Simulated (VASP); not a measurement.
# TePtW5 (P4/mmm) in VASP: notebook, part 2 of 2

VASP 6.6.1. The steps go on from the part before.

**3. Single point, PBE**

The input, INCAR:

```
SYSTEM = TePtW5
PREC = Accurate
ENCUT = 500
EDIFF = 1E-6
ISMEAR = 0
SIGMA = 0.2
LREAL = .False.
LASPH = .True.
NELM = 120
ALGO = Normal
ISIF = 2
LWAVE = .False.
LCHARG = .True.
GGA = PE
LELF = .True.
LVHAR = .True.
NBANDS = 52
GGA_COMPAT = .False.
```

The input, KPOINTS:

```
regular mesh
0
Gamma
  4 4 2
  0 0 0
```

The input, POSCAR:

```
TePtW5
1.0
    3.8651548250      0.0000000000      0.0000000000
    0.0000000000      3.8651548250      0.0000000000
    0.0000000000      0.0000000000      8.4297489529
Te Pt W
1 1 5
Direct
    0.0000000000      0.0000000000      0.0000000000
    0.5000000000      0.5000000000      0.5000000000
    0.5000000000      0.5000000000      0.0000000000
    0.0000000000      0.5000000000      0.2737128979
    0.0000000000      0.5000000000      0.7262871021
    0.5000000000      0.0000000000      0.7262871021
    0.5000000000      0.0000000000      0.2737128979
```

Potentials or basis: VASP PAW PBE potentials, release 64 (Te, Pt, W_sv).

On the command line:

```
cat potpaw_PBE.64/Te/POTCAR potpaw_PBE.64/Pt/POTCAR potpaw_PBE.64/W_sv/POTCAR > POTCAR
mpirun -np 1 vasp_std > vasp.out
```

OUTCAR:

```text
SYSTEM = TePtW5
   PREC = Accurate
   ENCUT = 500
   EDIFF = 1E-6
   ISMEAR = 0
   LREAL = .False.
   LASPH = .True.
   NELM = 120
   ISIF = 2
   GGA = PE

 ion  position               nearest neighbor table
   1  0.000  0.000  0.000-   3 2.73   3 2.73   3 2.73   3 2.73   7 3.01   4 3.01   4 3.01   5 3.01
                             5 3.01   6 3.01   7 3.01   6 3.01
   2  0.500  0.500  0.500-   4 2.72   5 2.72   6 2.72   7 2.72   6 2.72   7 2.72   4 2.72   5 2.72

   3  0.500  0.500  0.000-   1 2.73   1 2.73   1 2.73   1 2.73   7 3.01   4 3.01   6 3.01   7 3.01
                             5 3.01   4 3.01   5 3.01   6 3.01
   4  0.000  0.500  0.274-   2 2.72   2 2.72   7 2.73   7 2.73   7 2.73   7 2.73   1 3.01   3 3.01
                             1 3.01   3 3.01
   5  0.000  0.500  0.726-   2 2.72   2 2.72   6 2.73   6 2.73   6 2.73   6 2.73   1 3.01   3 3.01
                             1 3.01   3 3.01
   6  0.500  0.000  0.726-   2 2.72   2 2.72   5 2.73   5 2.73   5 2.73   5 2.73   1 3.01   1 3.01
                             3 3.01   3 3.01
   7  0.500  0.000  0.274-   2 2.72   2 2.72   4 2.73   4 2.73   4 2.73   4 2.73   1 3.01   1 3.01
                             3 3.01   3 3.01

  LATTYP: Found a simple tetragonal cell.
 ALAT       =     3.8651548250
 C/A-ratio  =     2.1809602292

  Lattice vectors:

 A1 = (   3.8651548250,   0.0000000000,   0.0000000000)
 A2 = (   0.0000000000,   3.8651548250,   0.0000000000)
 A3 = (   0.0000000000,   0.0000000000,   8.4297489529)

Analysis of symmetry for initial positions (statically):
=====================================================================
 Subroutine PRICEL returns:
 Original cell was already a primitive cell.

 Routine SETGRP: Setting up the symmetry group for a
 simple tetragonal supercell.

 Subroutine GETGRP returns: Found 16 space group operations
 (whereof 16 operations were pure point group operations)
 out of a pool of 16 trial point group operations.

The static configuration has the point symmetry D_4h.

Analysis of symmetry for dynamics (positions and initial velocities):
=====================================================================
 Subroutine PRICEL returns:
 Original cell was already a primitive cell.

 Routine SETGRP: Setting up the symmetry group for a
 simple tetragonal supercell.

 Subroutine GETGRP returns: Found 16 space group operations
 (whereof 16 operations were pure point group operations)
 out of a pool of 16 trial point group operations.

The dynamic configuration has the point symmetry D_4h.

 Subroutine INISYM returns: Found 16 space group operations
 (whereof 16 operations are pure point group operations),
 and found     1 'primitive' translations

----------------------------------------------------------------------------------------

                                     Primitive cell

  volume of cell :     125.9356

  direct lattice vectors                    reciprocal lattice vectors
     3.865154825  0.000000000  0.000000000     0.258721848  0.000000000  0.000000000
     0.000000000  3.865154825  0.000000000     0.000000000  0.258721848  0.000000000
     0.000000000  0.000000000  8.429748953     0.000000000  0.000000000  0.118627495

  length of vectors
     3.865154825  3.865154825  8.429748953     0.258721848  0.258721848  0.118627495

[... 54 lines left out ...]
  0.250000  0.000000  0.500000      4.000000
  0.500000  0.000000  0.500000      2.000000
  0.250000  0.250000  0.500000      4.000000
  0.500000  0.250000  0.500000      4.000000
  0.500000  0.500000  0.500000      1.000000
   k-points           NKPTS =     12   k-points in BZ     NKDIM =     12   number of bands    NBANDS=     52
   number of dos      NEDOS =    301   number of ions     NIONS =      7
   total plane-waves  NPLWV =  50176
   dimension x,y,z NGX =    28 NGY =   28 NGZ =   64
   dimension x,y,z NGXF=    56 NGYF=   56 NGZF=  128
   ions per type =               1   1   5
   NGX,Y,Z   is equivalent  to a cutoff of  12.04, 12.04, 12.62 a.u.
   NGXF,Y,Z  is equivalent  to a cutoff of  24.09, 24.09, 25.24 a.u.
 SYSTEM =  TePtW5
   PREC   = accura    normal or accurate (medium, high low for compatibility)
   ISTART =      0    job   : 0-new  1-cont  2-samecut
   ICHARG =      2    charge: 1-file 2-atom 10-const
   ISPIN  =      1    spin polarized calculation?
   LNONCOLLINEAR =      F non collinear calculations
   LSORBIT =      F    spin-orbit coupling
   LASPH  =      T    aspherical Exc in radial PAW
   ENCUT  =  500.0 eV  36.75 Ry    6.06 a.u.   7.05  7.05 15.37*2*pi/ulx,y,z
   NELM   =    120;   NELMIN=  2; NELMDL= -5     # of ELM steps
   EDIFF  = 0.1E-05   stopping-criterion for ELM
   LREAL  =      F    real-space projection
   EDIFFG = 0.1E-04   stopping-criterion for IOM
   NSW    =      0    number of steps for IOM
   IBRION =     -1    ionic relax: 0-MD 1-quasi-New 2-CG
   NFREE  =      0    steps in history (QN), initial steepest desc. (CG)
   ISIF   =      2    stress and relaxation
   ISYM   =      2    0-nonsym 1-usesym 2-fastsym
   POTIM  = 0.5000    time-step for ionic-motion
   TEBEG  =    0.0;   TEEND  =   0.0 temperature during run
   PSTRESS=    0.0 pullay stress
   NELECT =      86.0000    total number of electrons
   NUPDOWN=      -1.0000    fix difference up-down
   EMIN   =  10.00;   EMAX   =-10.00  energy-range for DOS
   EFERMI =   0.00;   METHOD = LEGACY
   ISMEAR =     0;   SIGMA  =   0.20  broadening in eV -4-tet -1-fermi 0-gaus
   EFERMI_NEDOS =   21; number of points for ismear=-14 and -15
   IALGO  =     38    algorithm
   IMIX   =      4    mixing-type and parameters
     AMIX     =   0.40;   BMIX     =  1.00
     AMIX_MAG =   1.60;   BMIX_MAG =  1.00
  volume/ion in A,a.u.               =      17.99       121.41
  Fermi-wavevector in a.u.,A,eV,Ry     =   1.441644  2.724313 28.277516  2.078339
  Thomas-Fermi vector in A             =   2.560254
   LORBIT       =      0    0 simple, 1 ext, 2 COOP (PROOUT), +10 PAW based schemes
   GGA     = PE    functional components
   LHFCALC =     F    Hartree Fock is set to
   AEXX    =    0.0000 exact exchange contribution
   IVDW    =     0    specifies the selected vdW correction
   LEPSILON=     F    determine dielectric tensor
   LRPA    =     F    only Hartree local field effects (RPA)
 non-spin polarized calculation
 Gauss-broadening in eV      SIGMA  =   0.20
  energy-cutoff  :      500.00
  volume of cell :      125.94
 maximum number of plane-waves:      3220
   NGX = 15   NGY = 15   NGZ = 31

 number of electron      86.0000016 magnetization

 Free energy of the ion-electron system (eV)
  ---------------------------------------------------
  ext. energy  EPLUGINS =         0.00000000
  ---------------------------------------------------
  free energy    TOTEN  =       -67.84553391 eV

  energy without entropy =      -67.69174057  energy(sigma->0) =      -67.76863724

 E-fermi :  10.5879     XC(G=0): -12.6461

 val. band max:       10.5831022565   @ k =   0.5000   0.2500   0.5000
 cond. band min:      10.6061166642   @ k =   0.5000   0.2500   0.5000
 fundamental gap:      0.0230144077
 Fermi energy:        10.5878507618

 k-point     1 :       0.0000    0.0000    0.0000
  band No.  band energies     occupation
      1     -63.7279      2.00000
      2     -63.7251      2.00000
      3     -63.6055      2.00000
      4     -63.6053      2.00000
      5     -63.5983      2.00000
      6     -28.2449      2.00000
[... 649 lines left out ...]
     51      12.9265      0.00000
     52      12.9996      0.00000

------------------------ aborting loop because EDIFF is reached ----------------------------------------

  FORCE on cell =-STRESS in cart. coord.  units (eV):
  Direction    XX          YY          ZZ          XY          YZ          ZX
  --------------------------------------------------------------------------------------
  -------------------------------------------------------------------------------------
  Total       -0.3983428     -0.3983428     -0.0385215      0.0000000      0.0000000     -0.0000000
  in kB       -5.0677955     -5.0677955     -0.4900785      0.0000000      0.0000000     -0.0000000
  external PRESSURE =      -3.5418899 kB  Pullay stress =       0.0000000 kB

 VOLUME and BASIS-vectors are now :
 -----------------------------------------------------------------------------
  energy-cutoff  :      500.00
  volume of cell :      125.94
      direct lattice vectors                 reciprocal lattice vectors
     3.865154825  0.000000000  0.000000000     0.258721848  0.000000000  0.000000000
     0.000000000  3.865154825  0.000000000     0.000000000  0.258721848  0.000000000
     0.000000000  0.000000000  8.429748953     0.000000000  0.000000000  0.118627495

 POSITION                                       TOTAL-FORCE (eV/Angst)
 -----------------------------------------------------------------------------------
      0.00000      0.00000      0.00000         0.000000     -0.000000     -0.000000
      1.93258      1.93258      4.21487         0.000000     -0.000000     -0.000000
      1.93258      1.93258      0.00000         0.000000     -0.000000     -0.000000
      0.00000      1.93258      2.30733         0.000000      0.000000     -0.007416
      0.00000      1.93258      6.12242        -0.000000      0.000000      0.007416
      1.93258      0.00000      6.12242        -0.000000     -0.000000      0.007416
      1.93258      0.00000      2.30733         0.000000     -0.000000     -0.007416
 -----------------------------------------------------------------------------------
    total drift:                                0.000000      0.000000      0.000000

  FREE ENERGIE OF THE ION-ELECTRON SYSTEM (eV)
  ---------------------------------------------------
  free  energy   TOTEN  =       -67.8455339150 eV

  energy  without entropy=      -67.6917405653  energy(sigma->0) =      -67.76863724
```

Run time: 78 s. Hardware: 1 thread of Intel Xeon 8481C, shared host; peak memory 0.25 GiB.

Results:

```
Free energy            : -67.8455 eV
Pressure               : -0.4 GPa
Largest force          : 0.007 eV/Å
Band gap on the k mesh : zero (bands 43 and 44 overlap by 0.70 eV)
```

Forces on the atoms (eV/Å):
```
Te   0.000  0.000  0.000
Pt   0.000  0.000  0.000
W    0.000  0.000  0.000
W    0.000  0.000 -0.007
W    0.000  0.000  0.007
W    0.000  0.000  0.007
W    0.000  0.000 -0.007
```

Caveat: the k points lie up to 0.41 Å⁻¹ apart, too coarse for converged energies and pressures of a metal; spin-orbit coupling is left out, which moves the levels of the heavy elements.

The gap in the log of VASP goes by the Fermi energy; the results here count the filled bands.